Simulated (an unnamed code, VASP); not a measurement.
## One calculation of Sr, two programs

File POSCAR:

```
Sr
1.0
   -2.4250000000      2.7887500000      2.4250000000
    2.4250000000     -2.7887500000      2.4250000000
    2.4250000000      2.7887500000     -2.4250000000
Sr
1
Direct
    0.0000000000      0.0000000000      0.0000000000
```

File INCAR.step1:

```
  ALGO = Normal
  EDIFF = 1E-4
  ENCUT = 520
  GGA = PE
  ISMEAR = 0
  LASPH = T
  LCHARG = F
  LREAL = F
  LWAVE = T
  NBANDS = 11
  NELM = 60
  PREC = Accurate
  SIGMA = 0.15
```

The input INCAR.step2:

```
  ALGO = Normal
  EDIFF = 1E-7
  ENCUT = 520
  ISIF = 2
  ISMEAR = 0
  ISTART = 1
  LASPH = T
  LCHARG = F
  LMIXTAU = T
  LREAL = F
  LWAVE = F
  METAGGA = R2SCAN
  NBANDS = 11
  NELM = 60
  PREC = Accurate
  SIGMA = 0.15
```

Contents of KPOINTS:

```
k-points
0
Gamma
  14 14 14
```

Input for the unnamed code:

```yaml
crystal:
  lattice:
    - [-2.425, 2.78875, 2.425]
    - [2.425, -2.78875, 2.425]
    - [2.425, 2.78875, -2.425]
  atoms:
    - { symbol: Sr, position: [0.0, 0.0, 0.0] }
basis:
  ecutwfc: 500
kpoints:
  mp_grid: { grid: [14, 14, 14] }
hamiltonian:
  xc: r2scan
scf:
  occupations: { method: gaussian, width: 0.15 }
output:
  forces: true
  stress: true
  eigenvalues: true
```

Change from the starting cell: strain +0.1500 x Voigt [0, 1, 0, 0, 0, 0], atoms carried along.

Alike in both runs: task single point; functional r2SCAN; k mesh 14 × 14 × 14; occupations gaussian, width 0.15 eV; no spin polarisation.

```csv
,VASP,unnamed code
version,VASP 6.6.1,unnamed code
potentials or method,"VASP PAW PBE potentials, release 64 (Sr_sv)","scalar-relativistic, plane waves, PAW"
plane-wave cutoff (eV),520,500
valence electrons in the cell,10,10
```

|  | VASP | unnamed code | unnamed code less VASP |
| --- | --- | --- | --- |
| gap on the k mesh at the Fermi level (eV) | none | none | - |
| pressure (GPa) | -1.4 | -1.4 | -0.01 |
| traceless stress, the component that is largest in VASP (GPa) | 0.12 | 0.12 | 0.000 |

VASP's potentials were made for PBE, not for r2SCAN. A gap of «none» marks a metal or a gap that the smearing closes.

Time and hardware:

- unnamed code: 24 s of wall time on 1 thread of an Arm Neoverse V1, started by `dft run input.yaml --threads 1 --pin off --max-ram 2560MiB --backend cpu --events-out ev --progress --plain --runs-dir out`.

Each time is that of a single run on a host shared with other jobs, which can slow it. A time includes anything else that the run computed. The unnamed code was a development build.
